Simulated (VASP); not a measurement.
# Ti (P6/mmm) in VASP: further runs, part 2 of 2

VASP 6.6.1. Earlier steps stand in the parts before.

### Step 5. Single point, PBEsol (strain +0.000 along x and y, -0.025 along z)

INCAR reads:

```
SYSTEM = Ti
PREC = Accurate
ENCUT = 520
EDIFF = 1E-6
ISMEAR = 0
SIGMA = 0.15
LREAL = .False.
LASPH = .True.
NELM = 100
ALGO = Fast
ISIF = 2
LWAVE = .False.
LCHARG = .False.
GGA = PS
NBANDS = 25
```

KPOINTS reads:

```
regular mesh
0
Gamma
  12 12 18
  0 0 0
```

POSCAR reads:

```
Ti
1.0
    4.5152900637      0.0000000000      0.0000000000
   -2.2576450318      3.9103559006      0.0000000000
    0.0000000000      0.0000000000      2.7288238130
Ti
3
Direct
    0.0000000000      0.0000000000      0.0000000000
    0.3333333333      0.6666666667      0.5000000000
    0.6666666667      0.3333333333      0.5000000000
```

Potentials or basis: VASP PAW PBE potentials, release 64 (Ti_sv).

On the command line:

```
cat potpaw_PBE.64/Ti_sv/POTCAR > POTCAR
mpirun -np 1 vasp_std > vasp.out
```

OUTCAR:

```text
SYSTEM = Ti
   PREC = Accurate
   ENCUT = 520
   EDIFF = 1E-6
   ISMEAR = 0
   LREAL = .False.
   LASPH = .True.
   NELM = 100
   ISIF = 2
   GGA = PS

 ion  position               nearest neighbor table
   1  0.000  0.000  0.000-
   2  0.333  0.667  0.500-   3 2.61   3 2.61   3 2.61
   3  0.667  0.333  0.500-   2 2.61   2 2.61   2 2.61

  LATTYP: Found a hexagonal cell.
 ALAT       =     4.5152900637
 C/A-ratio  =     0.6043518300

  Lattice vectors:

 A1 = (   4.5152900637,   0.0000000000,   0.0000000000)
 A2 = (  -2.2576450318,   3.9103559006,   0.0000000000)
 A3 = (   0.0000000000,   0.0000000000,   2.7288238130)

Analysis of symmetry for initial positions (statically):
=====================================================================
 Subroutine PRICEL returns:
 Original cell was already a primitive cell.

 Routine SETGRP: Setting up the symmetry group for a
 hexagonal supercell.

 Subroutine GETGRP returns: Found 24 space group operations
 (whereof 24 operations were pure point group operations)
 out of a pool of 24 trial point group operations.

The static configuration has the point symmetry D_6h.

Analysis of symmetry for dynamics (positions and initial velocities):
=====================================================================
 Subroutine PRICEL returns:
 Original cell was already a primitive cell.

 Routine SETGRP: Setting up the symmetry group for a
 hexagonal supercell.

 Subroutine GETGRP returns: Found 24 space group operations
 (whereof 24 operations were pure point group operations)
 out of a pool of 24 trial point group operations.

The dynamic configuration has the point symmetry D_6h.

 Subroutine INISYM returns: Found 24 space group operations
 (whereof 24 operations are pure point group operations),
 and found     1 'primitive' translations

[... 112 lines left out ...]
   EFERMI_NEDOS =   21; number of points for ismear=-14 and -15
   IALGO  =     68    algorithm
   IMIX   =      4    mixing-type and parameters
     AMIX     =   0.40;   BMIX     =  1.00
     AMIX_MAG =   1.60;   BMIX_MAG =  1.00
  volume/ion in A,a.u.               =      16.06       108.38
  Fermi-wavevector in a.u.,A,eV,Ry     =   1.485536  2.807256 30.025572  2.206817
  Thomas-Fermi vector in A             =   2.598935
   LORBIT       =      0    0 simple, 1 ext, 2 COOP (PROOUT), +10 PAW based schemes
   GGA     = PS    functional components
   LHFCALC =     F    Hartree Fock is set to
   AEXX    =    0.0000 exact exchange contribution
   IVDW    =     0    specifies the selected vdW correction
   LEPSILON=     F    determine dielectric tensor
   LRPA    =     F    only Hartree local field effects (RPA)
 non-spin polarized calculation
 RMM-DIIS sequential band-by-band and
 Gauss-broadening in eV      SIGMA  =   0.15
  energy-cutoff  :      520.00
  volume of cell :       48.18
 maximum number of plane-waves:      1318
 NGX is ok and might be reduce to    36

 number of electron      36.0000021 magnetization

 Free energy of the ion-electron system (eV)
  ---------------------------------------------------
  ext. energy  EPLUGINS =         0.00000000
  ---------------------------------------------------
  free energy    TOTEN  =       -25.04938920 eV

  energy without entropy =      -25.01874849  energy(sigma->0) =      -25.03406884

 E-fermi :   8.9004     XC(G=0): -12.0157

 val. band max:        8.8992956270   @ k =   0.4167   0.1667   0.3333
 cond. band min:       8.9069839716   @ k =   0.4167   0.1667   0.1667
 fundamental gap:      0.0076883445
 Fermi energy:         8.9003608359

 k-point     1 :       0.0000    0.0000    0.0000
  band No.  band energies     occupation
      1     -47.5804      2.00000
      2     -47.3355      2.00000
      3     -47.1511      2.00000
      4     -24.0174      2.00000
      5     -24.0174      2.00000
      6     -23.9499      2.00000
[... 661 lines left out ...]
     24      11.1283      0.00000
     25      11.8787      0.00000

 [... further k-points ...]

------------------------ aborting loop because EDIFF is reached ----------------------------------------

  FORCE on cell =-STRESS in cart. coord.  units (eV):
  Direction    XX          YY          ZZ          XY          YZ          ZX
  --------------------------------------------------------------------------------------
  -------------------------------------------------------------------------------------
  Total        0.3421496      0.3421496      2.0014003      0.0000000      0.0000000     -0.0000000
  in kB       11.3775616     11.3775616     66.5529199      0.0000000      0.0000000     -0.0000000
  external PRESSURE =      29.7693477 kB  Pullay stress =       0.0000000 kB

 VOLUME and BASIS-vectors are now :
 -----------------------------------------------------------------------------
  energy-cutoff  :      520.00
  volume of cell :       48.18
      direct lattice vectors                 reciprocal lattice vectors
     4.515290064  0.000000000  0.000000000     0.221469714  0.127865599  0.000000000
    -2.257645032  3.910355901  0.000000000     0.000000000  0.255731198  0.000000000
     0.000000000  0.000000000  2.728823813     0.000000000  0.000000000  0.366458250

 POSITION                                       TOTAL-FORCE (eV/Angst)
 -----------------------------------------------------------------------------------
      0.00000      0.00000      0.00000        -0.000000      0.000000      0.000000
     -0.00000      2.60690      1.36441        -0.000000      0.000000     -0.000000
      2.25765      1.30345      1.36441         0.000000     -0.000000      0.000000
 -----------------------------------------------------------------------------------
    total drift:                                0.000000      0.000000     -0.000000

  FREE ENERGIE OF THE ION-ELECTRON SYSTEM (eV)
  ---------------------------------------------------
  free  energy   TOTEN  =       -25.0493891997 eV

  energy  without entropy=      -25.0187484862  energy(sigma->0) =      -25.03406884
```

OSZICAR:

```text
N       E                     dE             d eps       ncg     rms          rms(c)
DAV:   1     0.431591496423E+03    0.43159E+03   -0.18606E+04  9508   0.182E+03
DAV:   2     0.206737393442E+02   -0.41092E+03   -0.40376E+03  9631   0.520E+02
DAV:   3    -0.248716068730E+02   -0.45545E+02   -0.44368E+02 17639   0.149E+02
DAV:   4    -0.281561193356E+02   -0.32845E+01   -0.32697E+01 12952   0.372E+01
[... 39 lines left out ...]
RMM:  44    -0.250493894286E+02   -0.30678E-06   -0.14214E-05  6618   0.139E-02    0.814E-03
RMM:  45    -0.250493895678E+02   -0.13917E-06   -0.12439E-05  7689   0.141E-02    0.762E-03
RMM:  46    -0.250493895676E+02    0.18099E-09   -0.10933E-05  8071   0.140E-02    0.625E-03
RMM:  47    -0.250493895048E+02    0.62869E-07   -0.10030E-05  8406   0.143E-02    0.518E-03
RMM:  48    -0.250493891997E+02    0.30506E-06   -0.86555E-06  6978   0.127E-02
   1 F= -.25049389E+02 E0= -.25034069E+02  d E =-.306407E-01
```

stdout:

```text
POSCAR found type information on POSCAR Ti
 POSCAR found :  1 types and       3 ions
 scaLAPACK will be used
 -----------------------------------------------------------------------------
|                                                                             |
|                                                                             |
|     You enforced a specific xc type in the INCAR file but a different       |
[... 29 lines left out ...]
WARNING in EDDRMM: call to ZHEGV failed, returncode =   8  4     14
WARNING in EDDRMM: call to ZHEGV failed, returncode =   6  3     22
WARNING in EDDRMM: call to ZHEGV failed, returncode =   8  4     11
WARNING in EDDRMM: call to ZHEGV failed, returncode =   8  4     18
WARNING in EDDRMM: call to ZHEGV failed, returncode =   8  4     24
WARNING in EDDRMM: call to ZHEGV failed, returncode =   8  4     14
WARNING in EDDRMM: call to ZHEGV failed, returncode =   8  4      4
```

Run time: 9.4 min. Hardware: 1 thread of Intel Xeon Platinum 8488C (Sapphire Rapids), shared host; peak memory 0.29 GiB.

What came out:

```yaml
Free_energy: -25.0494 eV
Pressure: 3.0 GPa
Band_gap_on_the_k_mesh: zero (bands 18 and 19 overlap by 0.29 eV)
```

Levels at points of the mesh, in eV from the Fermi level:
```tsv
k point	band 16	band 17	band 18	band 19	band 20	band 21
(0.00, 0.00, 0.00)	-0.72	-0.62	-0.62	-0.12	0.60	1.38
(0.50, 0.00, 0.00)	-0.49	-0.44	-0.42	0.02	0.48	1.25
(0.00, 0.00, 0.50)	-1.72	-1.72	-1.54	1.05	1.05	1.42
(0.50, 0.00, 0.50)	-1.25	-0.63	-0.53	0.36	0.94	1.20
```

Caveat: the cell differs from its parent crystal (strain +0.000 along x and y, -0.025 along z); the stress differs along the axes, from 1 to 7 GPa; the PAW data sets were made with another functional, which shifts forces and pressure a little.

### Step 6. Overview

```tsv
cell	cutoff (eV)	second try	further INCAR settings	gap on the mesh (eV)	pressure (GPa)
a = 4.741, b = 4.741, c = 2.729 Å, angles 90.0, 90.0, 120.0°, 3 atoms	550	not_converged	ALGO = All; EDIFF = 1e-06; NBANDS = 25	none	-7.2
a = 4.515, b = 4.515, c = 2.869 Å, angles 90.0, 90.0, 120.0°, 3 atoms	550	not_converged	ALGO = All; EDIFF = 1e-06; NBANDS = 25	none	-3.1
a = 4.402, b = 4.402, c = 2.799 Å, angles 90.0, 90.0, 120.0°, 3 atoms	520	-	ALGO = Fast; EDIFF = 1e-06; NBANDS = 25	none	6.1
a = 4.515, b = 4.515, c = 2.729 Å, angles 90.0, 90.0, 120.0°, 3 atoms	520	-	ALGO = Fast; EDIFF = 1e-06; NBANDS = 25	none	3.0
```

Alike in all rows: task single point; level PBEsol; potentials or basis VASP PAW PBE potentials, release 64 (Ti_sv); no spin polarisation; k mesh 12 × 12 × 18; smearing gaussian 0.15 eV.

Caveats: the PAW data sets were made with another functional, which shifts forces and pressure a little; the stress differs along the axes, from -11 to 1 GPa (at least some runs); the cell stands under tension (at least some runs); the cell stands under pressure (at least some runs); the stress differs along the axes, from 1 to 7 GPa (at least some runs).

Absolute energies hang on the potentials; compare differences alone.
